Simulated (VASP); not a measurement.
# BeCd2O (P3m1) in VASP: notebook, part 2 of 2

VASP 6.6.1. Earlier steps stand in the parts before.

**3. Single point, PBE**

INCAR reads:

```
SYSTEM = BeCd2O
PREC     = Accurate       ! precision mode
ENCUT    = 600            ! plane-wave cutoff, eV
EDIFF    = 1E-6           ! SCF threshold, eV
ISMEAR   = 0              ! smearing method
SIGMA    = 0.1            ! smearing width, eV
LREAL    = .FALSE.        ! projectors in reciprocal space
LASPH    = .TRUE.         ! aspherical terms in the spheres
NELM     = 120            ! most SCF steps
ALGO     = Normal         ! electronic algorithm
ISIF     = 2              ! what is computed and relaxed
LWAVE    = .FALSE.        ! write WAVECAR
LCHARG   = .FALSE.        ! write CHGCAR
GGA      = PE             ! functional
NBANDS   = 24             ! bands
GGA_COMPAT= .FALSE.
```

KPOINTS reads:

```
regular mesh
0
G
  6 6 2
  0 0 0
```

POSCAR reads:

```
BeCd2O
1.0
    2.8016562674      0.0000000000      0.0000000000
   -1.4008281337      2.4263055003      0.0000000000
    0.0000000000      0.0000000000     10.4882362108
Be Cd O
1 2 1
Direct
    0.0000000000      0.0000000000      0.9966964965
    0.3333333333      0.6666666667      0.3262666151
    0.6666666667      0.3333333333      0.6403528611
    0.3333333333      0.6666666667      0.9966840273
```

Potentials or basis: VASP PAW PBE potentials, release 64 (Be, Cd, O).

Command:

```
cat potpaw_PBE.64/Be/POTCAR potpaw_PBE.64/Cd/POTCAR potpaw_PBE.64/O/POTCAR > POTCAR
mpirun -np 1 vasp_std > vasp.out
```

OUTCAR:

```text
SYSTEM = BeCd2O
   PREC = Accurate
   ENCUT = 600
   EDIFF = 1E-6
   ISMEAR = 0
   LREAL = .FALSE.
   LASPH = .TRUE.
   NELM = 120
   ISIF = 2
   GGA = PE

 ion  position               nearest neighbor table
   1  0.000  0.000  0.997-   4 1.62   4 1.62   4 1.62
   2  0.333  0.667  0.326-   3 3.67   3 3.67   3 3.67
   3  0.667  0.333  0.640-   2 3.67   2 3.67   2 3.67
   4  0.333  0.667  0.997-   1 1.62   1 1.62   1 1.62

  LATTYP: Found a hexagonal cell.
 ALAT       =     2.8016562674
 C/A-ratio  =     3.7435842265

  Lattice vectors:

 A1 = (   2.8016562674,   0.0000000000,   0.0000000000)
 A2 = (  -1.4008281337,   2.4263055003,   0.0000000000)
 A3 = (   0.0000000000,   0.0000000000,  10.4882362108)

Analysis of symmetry for initial positions (statically):
=====================================================================
 Subroutine PRICEL returns:
 Original cell was already a primitive cell.

 Routine SETGRP: Setting up the symmetry group for a
 hexagonal supercell.

 Subroutine GETGRP returns: Found  6 space group operations
 (whereof  6 operations were pure point group operations)
 out of a pool of 24 trial point group operations.

[... 157 lines left out ...]

 val. band max:        1.6542269524   @ k =   0.5000   0.0000   0.5000
 cond. band min:       1.7804299993   @ k =   0.1667   0.0000   0.5000
 fundamental gap:      0.1262030469
 Fermi energy:         1.7226881477

 k-point     1 :       0.0000    0.0000    0.0000
  band No.  band energies     occupation
      1     -17.7462      2.00000
      2      -7.7608      2.00000
      3      -7.7325      2.00000
      4      -6.8748      2.00000
      5      -6.8748      2.00000
      6      -6.8685      2.00000
[... 367 lines left out ...]
     23       9.5051      0.00000
     24      11.1929      0.00000

------------------------ aborting loop because EDIFF is reached ----------------------------------------

  FORCE on cell =-STRESS in cart. coord.  units (eV):
  Direction    XX          YY          ZZ          XY          YZ          ZX
  --------------------------------------------------------------------------------------
  -------------------------------------------------------------------------------------
  Total        0.8289656      0.8289656     -0.2645819      0.0000000      0.0000000      0.0000000
  in kB       18.6287761     18.6287761     -5.9457679      0.0000000      0.0000000      0.0000000
  external PRESSURE =      10.4372614 kB  Pullay stress =       0.0000000 kB

 VOLUME and BASIS-vectors are now :
 -----------------------------------------------------------------------------
  energy-cutoff  :      600.00
  volume of cell :       71.30
      direct lattice vectors                 reciprocal lattice vectors
     2.801656267  0.000000000  0.000000000     0.356931723  0.206074627  0.000000000
    -1.400828134  2.426305500  0.000000000     0.000000000  0.412149253  0.000000000
     0.000000000  0.000000000 10.488236211     0.000000000  0.000000000  0.095344916

 POSITION                                       TOTAL-FORCE (eV/Angst)
 -----------------------------------------------------------------------------------
      0.00000      0.00000     10.45359        -0.000000      0.000000      0.012243
     -0.00000      1.61754      3.42196         0.000000     -0.000000      0.035114
      1.40083      0.80877      6.71617        -0.000000     -0.000000     -0.045177
     -0.00000      1.61754     10.45346         0.000000     -0.000000     -0.002180
 -----------------------------------------------------------------------------------
    total drift:                               -0.000001      0.000001      0.000578

  FREE ENERGIE OF THE ION-ELECTRON SYSTEM (eV)
  ---------------------------------------------------
  free  energy   TOTEN  =       -15.0180933202 eV

  energy  without entropy=      -15.0101902421  energy(sigma->0) =      -15.01414178
```

OSZICAR:

```text
N       E                     dE             d eps       ncg     rms          rms(c)
DAV:   1     0.256228605762E+03    0.25623E+03   -0.18030E+04   672   0.144E+03
DAV:   2    -0.537298636642E+01   -0.26160E+03   -0.24307E+03   752   0.361E+02
DAV:   3    -0.170818631252E+02   -0.11709E+02   -0.11616E+02   832   0.817E+01
DAV:   4    -0.171583548612E+02   -0.76492E-01   -0.76486E-01   752   0.650E+00
DAV:   5    -0.171588218518E+02   -0.46699E-03   -0.46696E-03   840   0.471E-01    0.899E+00
DAV:   6    -0.151466711337E+02    0.20122E+01   -0.56314E+00   864   0.164E+01    0.448E+00
DAV:   7    -0.150912088522E+02    0.55462E-01   -0.41007E-01   784   0.365E+00    0.299E+00
DAV:   8    -0.150259252688E+02    0.65284E-01   -0.20009E-01   792   0.320E+00    0.681E-01
DAV:   9    -0.150187456314E+02    0.71796E-02   -0.58095E-02   800   0.126E+00    0.244E-01
DAV:  10    -0.150183884303E+02    0.35720E-03   -0.38233E-03   728   0.337E-01    0.100E-01
DAV:  11    -0.150180851147E+02    0.30332E-03   -0.14108E-03   784   0.218E-01    0.334E-02
DAV:  12    -0.150180843577E+02    0.75693E-06   -0.15388E-04   776   0.590E-02    0.124E-02
DAV:  13    -0.150180936443E+02   -0.92865E-05   -0.14987E-05   784   0.256E-02    0.744E-03
DAV:  14    -0.150180933202E+02    0.32409E-06   -0.29147E-06   720   0.114E-02
   1 F= -.15018093E+02 E0= -.15014142E+02  d E =-.790308E-02
```

It took 23 s on 1 thread of Intel Xeon 8481C, shared host; peak memory 0.21 GiB.

Results:

```
Free energy            : -15.0181 eV
Pressure               : 1.0 GPa
Largest force          : 0.045 eV/Å
Band gap on the k mesh : zero (bands 16 and 17 overlap by 4.30 eV)
```

Forces in eV/Å, atoms in the order of the input:
```
Be   0.000  0.000  0.012
Cd   0.000  0.000  0.035
Cd   0.000  0.000 -0.045
O    0.000  0.000 -0.002
```

Stress tensor (GPa, compression positive):
```
 1.86  0.00  0.00
 0.00  1.86  0.00
 0.00  0.00 -0.59
```

Caveat: the k points lie up to 0.43 Å⁻¹ apart, too coarse for converged energies and pressures of a metal.

The gap in the log of VASP goes by the Fermi energy; the results here count the filled bands.